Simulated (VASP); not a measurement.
# HfSi3 in VASP: single point with PBE

Aim: the single point of HfSi3 with PBE.

Program: VASP 6.6.1. These are calculated values, not measurements. Logs are shortened: lines on timing, memory, paths and dates and some standing lists are left out, and cuts for length are marked.

### 1 The cell of the first run

The cell holds a disordered packing, 20 atoms: a = 7.041 Å, b = 6.808 Å, c = 7.111 Å, α = 87.92°, β = 97.25°, γ = 91.16°.

### 2 Single point, PBE

Contents of INCAR:

```
PREC = Accurate ; ENCUT = 520
EDIFF = 1E-6 ; ISMEAR = 0
SIGMA = 0.1 ; LREAL = Auto
LASPH = True ; NELM = 60
ALGO = Normal ; ISIF = 2
LWAVE = False ; LCHARG = False
GGA = PE ; NBANDS = 71
```

Contents of KPOINTS:

```
Automatic mesh
0
Gamma
  5 5 5
```

Contents of POSCAR:

```
HfSi3
1.0
    7.0271900000     -0.0672910000     -0.4402690000
   -0.0646140000      6.8063880000      0.1249730000
   -0.4532780000      0.1241190000      7.0959180000
Si Hf
15 5
Direct
    0.9966684358      0.0486646847      0.9156969085
    0.5665549256      0.3276341228      0.9367325200
    0.9113162973      0.6965056896      0.3783992465
    0.5679676033      0.1311197357      0.4708276614
    0.4607954722      0.6402351851      0.6283112676
    0.7561120497      0.4353671081      0.6826204604
    0.3736113242      0.0232534332      0.9138385747
    0.1930921486      0.4731790766      0.4448983648
    0.9911187565      0.7604992228      0.7056986436
    0.4041334203      0.8151147981      0.3015957291
    0.2805433613      0.9643275369      0.5856168660
    0.4644833179      0.6716514864      0.9692960610
    0.1635617843      0.3756663767      0.8092939868
    0.8933796177      0.3390078452      0.1541904106
    0.6922265575      0.9296997057      0.7523064387
    0.1028941572      0.6598318162      0.0725648268
    0.7106855477      0.9830649590      0.1475431033
    0.5817329350      0.4840013829      0.2981600789
    0.9448390313      0.1567079740      0.5274859374
    0.2361222268      0.1566309730      0.2286303198
```

Potentials or basis: VASP PAW PBE potentials, release 64 (Si, Hf_pv).

Started as:

```
$ cat potpaw_PBE.64/Si/POTCAR potpaw_PBE.64/Hf_pv/POTCAR > POTCAR
$ mpirun -np 1 vasp_std > vasp.out
```

OUTCAR:

```text
PREC = Accurate
   ENCUT = 520
   EDIFF = 1E-6
   ISMEAR = 0
   LREAL = Auto
   LASPH = True
   NELM = 60
   ISIF = 2
   GGA = PE

 ion  position               nearest neighbor table
   1  0.997  0.049  0.916-  15 2.44   9 2.51  13 2.63   7 2.67  20 2.73  17 2.78  19 2.81  14 2.82
                            16 2.91
   2  0.567  0.328  0.937-   7 2.45   6 2.46  12 2.49  14 2.61  18 2.81  17 2.87  13 2.89   5 3.03
                            20 3.47
   3  0.911  0.697  0.378-   9 2.38   8 2.51  18 2.72  16 2.72  17 2.79  14 2.95   6 3.05  19 3.34
[... 17 lines left out ...]
  12  0.464  0.672  0.969-   5 2.44   2 2.49   7 2.49  18 2.67  10 2.68  16 2.74  15 2.89  17 2.93
                            13 3.04
  13  0.164  0.376  0.809-   1 2.63   8 2.68  16 2.82  19 2.82   7 2.87   2 2.89   6 2.93   9 2.94
                            12 3.04   5 3.10  20 3.27
  14  0.893  0.339  0.154-   2 2.61  16 2.70  17 2.72  20 2.72  18 2.75   1 2.82  19 2.87   8 2.92
                             3 2.95
  15  0.692  0.930  0.752-   1 2.44   4 2.46   9 2.48   5 2.64   7 2.74  17 2.83  12 2.89  19 2.92
                            11 3.00
  16  0.103  0.660  0.073-   9 2.70  14 2.70   3 2.72  10 2.73  12 2.74  13 2.82   8 2.90   1 2.91
                             7 3.34  20 3.67  20 3.67  17 3.67  18 3.75
  17  0.711  0.983  0.148-  14 2.72   7 2.73  10 2.75   1 2.78   3 2.79  15 2.83   4 2.85   2 2.87
                            12 2.93  19 3.23  18 3.66  16 3.67  20 3.69  18 3.77  20 3.84
  18  0.582  0.484  0.298-  10 2.60   4 2.66  12 2.67   3 2.72  14 2.75   2 2.81   5 2.84   6 2.86
                             8 3.05  20 3.27  19 3.62  17 3.66  16 3.75  17 3.77
  19  0.945  0.157  0.527-   4 2.64   6 2.68  11 2.70   1 2.81  13 2.82   8 2.84  14 2.87  15 2.92
                             9 2.94  20 3.13  17 3.23   3 3.34  18 3.62
  20  0.236  0.157  0.229-  10 2.63  14 2.72   4 2.73   1 2.73   8 2.74   7 2.74  11 2.80  19 3.13
                            18 3.27  13 3.27   2 3.47  16 3.67  16 3.67  17 3.69  17 3.84

  LATTYP: Found a triclinic cell.
 ALAT       =     7.1114638953
 B/A-ratio  =     1.3154905348
 C/A-ratio  =     1.7432036910
 COS(alpha) =     0.0017189592
 COS(beta)  =     0.6253454468
 COS(gamma) =     0.6652094302

  Lattice vectors:

 A1 = (   0.4532780000,  -0.1241190000,  -7.0959180000)
 A2 = (  -6.5739120000,  -0.0568280000,  -6.6556490000)
 A3 = (   7.4158540000,   6.6149780000,  -7.4112140000)

Analysis of symmetry for initial positions (statically):
=====================================================================
 Subroutine PRICEL returns:
 Original cell was already a primitive cell.

 Routine SETGRP: Setting up the symmetry group for a
 triclinic supercell.

 Subroutine GETGRP returns: Found  1 space group operations
 (whereof  1 operations were pure point group operations)
 out of a pool of  2 trial point group operations.

The static configuration has the point symmetry C_1 .

Analysis of symmetry for dynamics (positions and initial velocities):
=====================================================================
 Subroutine PRICEL returns:
 Original cell was already a primitive cell.

 Routine SETGRP: Setting up the symmetry group for a
 triclinic supercell.

 Subroutine GETGRP returns: Found  1 space group operations
 (whereof  1 operations were pure point group operations)
 out of a pool of  2 trial point group operations.

The dynamic configuration has the point symmetry C_1 .

 Subroutine INISYM returns: Found  1 space group operations
 (whereof  1 operations are pure point group operations),
 and found     1 'primitive' translations

----------------------------------------------------------------------------------------

                                     Primitive cell

  volume of cell :     337.9054

  direct lattice vectors                    reciprocal lattice vectors
     7.027190000 -0.067291000 -0.440269000     0.142886328  0.001189233  0.009106591
    -0.064614000  6.806388000  0.124973000     0.001251373  0.146978421 -0.002490953
    -0.453278000  0.124119000  7.095918000     0.008843399 -0.002514791  0.141534986

  length of vectors
     7.041289951  6.807841863  7.111463895     0.143181168  0.147004853  0.141833289

  position of ions in fractional coordinates (direct lattice)
     0.996668436  0.048664685  0.915696909
     0.566554926  0.327634123  0.936732520
     0.911316297  0.696505690  0.378399247
     0.567967603  0.131119736  0.470827661
     0.460795472  0.640235185  0.628311268
     0.756112050  0.435367108  0.682620460
[... 12 lines left out ...]
     0.944839031  0.156707974  0.527485937
     0.236122227  0.156630973  0.228630320

  ion indices of the primitive-cell ions
   primitive index   ion index
                 1           1
                 2           2
                 3           3
                 4           4
                 5           5
                 6           6
[... 12 lines left out ...]
                19          19
                20          20

----------------------------------------------------------------------------------------

 KPOINTS: Automatic mesh

Automatic generation of k-mesh.
 Grid dimensions read from file:
 generate k-points for:    5    5    5

 Generating k-lattice:

  Cartesian coordinates                     Fractional coordinates (reciprocal lattice)
     0.028577266  0.000237847  0.001821318     0.200000000  0.000000000  0.000000000
     0.000250275  0.029395684 -0.000498191    -0.000000000  0.200000000  0.000000000
     0.001768680 -0.000502958  0.028306997     0.000000000 -0.000000000  0.200000000

  Length of vectors
     0.028636234  0.029400971  0.028366658

  Shift w.r.t. Gamma in fractional coordinates (k-lattice)
     0.000000000  0.000000000  0.000000000

 Subroutine IBZKPT returns following result:
 ===========================================

 Found     63 irreducible k-points:

 Following reciprocal coordinates:
            Coordinates               Weight
  0.000000  0.000000  0.000000      1.000000
  0.200000  0.000000 -0.000000      2.000000
  0.400000  0.000000  0.000000      2.000000
  0.000000  0.200000  0.000000      2.000000
  0.200000  0.200000 -0.000000      2.000000
  0.400000  0.200000  0.000000      2.000000
[... 16 lines left out ...]
 -0.200000  0.200000  0.200000      2.000000
  0.000000  0.400000  0.200000      2.000000
 [... further k-points ...]
   k-points           NKPTS =     63   k-points in BZ     NKDIM =     63   number of bands    NBANDS=     71
   number of dos      NEDOS =    301   number of ions     NIONS =     20
   total plane-waves  NPLWV = 157464
   dimension x,y,z NGX =    54 NGY =   54 NGZ =   54
   dimension x,y,z NGXF=   108 NGYF=  108 NGZF=  108
   ions per type =              15   5
   NGX,Y,Z   is equivalent  to a cutoff of  12.75, 13.19, 12.62 a.u.
   NGXF,Y,Z  is equivalent  to a cutoff of  25.50, 26.37, 25.25 a.u.
 SYSTEM =  unknown system
   PREC   = accura    normal or accurate (medium, high low for compatibility)
   ISTART =      0    job   : 0-new  1-cont  2-samecut
   ICHARG =      2    charge: 1-file 2-atom 10-const
   ISPIN  =      1    spin polarized calculation?
   LNONCOLLINEAR =      F non collinear calculations
   LSORBIT =      F    spin-orbit coupling
   LASPH  =      T    aspherical Exc in radial PAW
   ENCUT  =  520.0 eV  38.22 Ry    6.18 a.u.  13.09 12.66 13.22*2*pi/ulx,y,z
   NELM   =     60;   NELMIN=  2; NELMDL= -5     # of ELM steps
   EDIFF  = 0.1E-05   stopping-criterion for ELM
   LREAL  =      T    real-space projection
   EDIFFG = 0.1E-04   stopping-criterion for IOM
   NSW    =      0    number of steps for IOM
   IBRION =     -1    ionic relax: 0-MD 1-quasi-New 2-CG
   NFREE  =      0    steps in history (QN), initial steepest desc. (CG)
   ISIF   =      2    stress and relaxation
   ISYM   =      2    0-nonsym 1-usesym 2-fastsym
   POTIM  = 0.5000    time-step for ionic-motion
   TEBEG  =    0.0;   TEEND  =   0.0 temperature during run
   PSTRESS=    0.0 pullay stress
   NELECT =     110.0000    total number of electrons
   NUPDOWN=      -1.0000    fix difference up-down
   EMIN   =  10.00;   EMAX   =-10.00  energy-range for DOS
   EFERMI =   0.00;   METHOD = LEGACY
   ISMEAR =     0;   SIGMA  =   0.10  broadening in eV -4-tet -1-fermi 0-gaus
   EFERMI_NEDOS =   21; number of points for ismear=-14 and -15
   IALGO  =     38    algorithm
   IMIX   =      4    mixing-type and parameters
     AMIX     =   0.40;   BMIX     =  1.00
     AMIX_MAG =   1.60;   BMIX_MAG =  1.00
  volume/ion in A,a.u.               =      16.90       114.01
  Fermi-wavevector in a.u.,A,eV,Ry     =   1.126179  2.128169 17.255980  1.268279
  Thomas-Fermi vector in A             =   2.262859
   LORBIT       =      0    0 simple, 1 ext, 2 COOP (PROOUT), +10 PAW based schemes
   GGA     = PE    functional components
   LHFCALC =     F    Hartree Fock is set to
   AEXX    =    0.0000 exact exchange contribution
   IVDW    =     0    specifies the selected vdW correction
   LEPSILON=     F    determine dielectric tensor
   LRPA    =     F    only Hartree local field effects (RPA)
 non-spin polarized calculation
 Gauss-broadening in eV      SIGMA  =   0.10
  energy-cutoff  :      520.00
  volume of cell :      337.91
 maximum number of plane-waves:      9123
 NGX is ok and might be reduce to    54

 number of electron     110.0000000 magnetization

 Free energy of the ion-electron system (eV)
  ---------------------------------------------------
  ext. energy  EPLUGINS =         0.00000000
  ---------------------------------------------------
  free energy    TOTEN  =      -132.96932643 eV

  energy without entropy =     -132.92958542  energy(sigma->0) =     -132.94945593

 E-fermi :   7.8008     XC(G=0): -11.0119

 val. band max:        7.7978245031   @ k =   0.0000   0.0000   0.0000
 cond. band min:       7.8064636857   @ k =   0.2000   0.0000   0.2000
 fundamental gap:      0.0086391826
 Fermi energy:         7.8008088656

 k-point     1 :       0.0000    0.0000    0.0000
  band No.  band energies     occupation
      1     -23.0007      2.00000
      2     -22.9586      2.00000
      3     -22.9336      2.00000
      4     -22.9113      2.00000
      5     -22.8851      2.00000
      6     -22.8754      2.00000
[... 1669 lines left out ...]
     66       9.9572      0.00000
     67      10.1506      0.00000

 [... further k-points ...]

 [bands above 67 left out]

------------------------ aborting loop because EDIFF is reached ----------------------------------------

  FORCE on cell =-STRESS in cart. coord.  units (eV):
  Direction    XX          YY          ZZ          XY          YZ          ZX
  --------------------------------------------------------------------------------------
  -------------------------------------------------------------------------------------
  Total        1.9360510     -1.1961379     -1.0640470      0.2218936      0.7763960     -1.0432789
  in kB        9.1797800     -5.6714840     -5.0451755      1.0521078      3.6812791     -4.9467038
  external PRESSURE =      -0.5122932 kB  Pullay stress =       0.0000000 kB

 VOLUME and BASIS-vectors are now :
 -----------------------------------------------------------------------------
  energy-cutoff  :      520.00
  volume of cell :      337.91
      direct lattice vectors                 reciprocal lattice vectors
     7.027190000 -0.067291000 -0.440269000     0.142886328  0.001189233  0.009106591
    -0.064614000  6.806388000  0.124973000     0.001251373  0.146978421 -0.002490953
    -0.453278000  0.124119000  7.095918000     0.008843399 -0.002514791  0.141534986

 POSITION                                       TOTAL-FORCE (eV/Angst)
 -----------------------------------------------------------------------------------
      6.58557      0.37782      6.06499        -0.111592     -0.120738     -0.126470
      3.53552      2.30815      6.43849         0.148771     -0.053665      0.063923
      6.18747      4.72633      2.37091         0.068643      0.132661      0.197457
      3.76933      0.91267      3.10728        -0.118382     -0.111786     -0.084633
      2.91193      4.40467      4.33558         0.027507      0.225432     -0.150868
      4.97580      2.99712      4.56534         0.009179      0.030723     -0.051263
[... 12 lines left out ...]
      6.39034      1.06851      3.34660         0.028651     -0.126414      0.241488
      1.54552      1.07858      1.53796         0.216433     -0.060781     -0.027879
 -----------------------------------------------------------------------------------
    total drift:                                0.000652     -0.004245      0.006406

  FREE ENERGIE OF THE ION-ELECTRON SYSTEM (eV)
  ---------------------------------------------------
  free  energy   TOTEN  =      -132.9693264302 eV

  energy  without entropy=     -132.9295854232  energy(sigma->0) =     -132.94945593
```

It took 18 min on 1 thread of Intel Xeon 6975P-C (Granite Rapids), shared host; peak memory 1 GiB.

What came out:

```yaml
Free_energy: -132.9693 eV
Pressure: -0.1 GPa
Largest_force: 0.326 eV/Å
Band_gap_on_the_k_mesh: zero (bands 55 and 56 overlap by 0.20 eV)
```

Forces on the atoms (eV/Å):
```
Si  -0.112 -0.121 -0.126
Si   0.149 -0.054  0.064
Si   0.069  0.133  0.197
Si  -0.118 -0.112 -0.085
Si   0.028  0.225 -0.151
Si   0.009  0.031 -0.051
Si  -0.119 -0.012  0.006
Si  -0.024 -0.092 -0.132
Si  -0.056  0.094 -0.077
Si  -0.043  0.062  0.020
Si   0.078 -0.001 -0.008
Si  -0.132  0.153  0.070
Si  -0.122 -0.177  0.039
Si   0.010 -0.084  0.122
Si   0.138  0.047  0.122
Hf   0.124 -0.032 -0.200
Hf   0.124  0.101 -0.235
Hf  -0.247  0.024  0.211
Hf   0.029 -0.126  0.241
Hf   0.216 -0.061 -0.028
```

Levels at points of the mesh, in eV from the Fermi level:
```
           k point  band 52  band 53  band 54  band 55  band 56  band 57  band 58  band 59
(0.00, 0.00, 0.00)    -0.61    -0.32    -0.15    -0.09     0.00     0.38     0.51     0.67
```

Caveat: spin-orbit coupling is left out, which moves the levels of the heavy elements.
